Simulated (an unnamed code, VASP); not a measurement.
**One calculation of P, two programs**

```xyz
3
Lattice="-1.9899 1.9899 4.2415 1.9899 -1.9899 4.2415 1.9899 1.9899 -4.2415" Properties=species:S:1:pos:R:3 pbc="T T T"
P     0.0000    0.0000    3.2038
P     0.0000    1.9899    2.1207
P     0.0000    0.0000    5.2791
```

Alike in both runs: functional PBE; k mesh 16 × 16 × 16; occupations gaussian, width 0.1 eV; no spin polarisation.

The unnamed code relaxed the structure, and its values are those at the end. VASP's run is a single point on that final structure, the one shown.

```csv
,VASP,unnamed code
version,VASP 6.6.1,unnamed code
potentials or method,"VASP PAW PBE potentials, release 64 (P)","scalar-relativistic, plane waves, PAW"
plane-wave cutoff (eV),520,420
valence electrons in the cell,15,15
```

|  | VASP | unnamed code | unnamed code less VASP |
| --- | --- | --- | --- |
| gap on the k mesh at the Fermi level (eV) | none | none | - |
| pressure (GPa) | -0.3 | 0.0 | +0.24 |
| rms of the force components (eV/Å) | 0.016 | 0.001 | -0.0150 |

A gap of «none» marks a metal or a gap that the smearing closes. The functional is the same, so the differences come from potentials, cutoffs and numerics.

How long it took:

|  | unnamed code | VASP |
| --- | --- | --- |
| wall time | 215 s | not given |
| run on | 1 thread | 1 core |
| processor | Arm Neoverse V1 | Intel Xeon 6975P-C (Granite Rapids) |
| launch command | `dft run input.yaml --threads 1 --pin off --max-ram 2560MiB --backend cpu --events-out ev --progress --plain --runs-dir out` | `mpirun -np 1 vasp_std > vasp.out` |

Each run was timed once on a shared host, so it is rough. The unnamed code's time covers its whole relaxation, of 5 steps. The unnamed code was a development build.
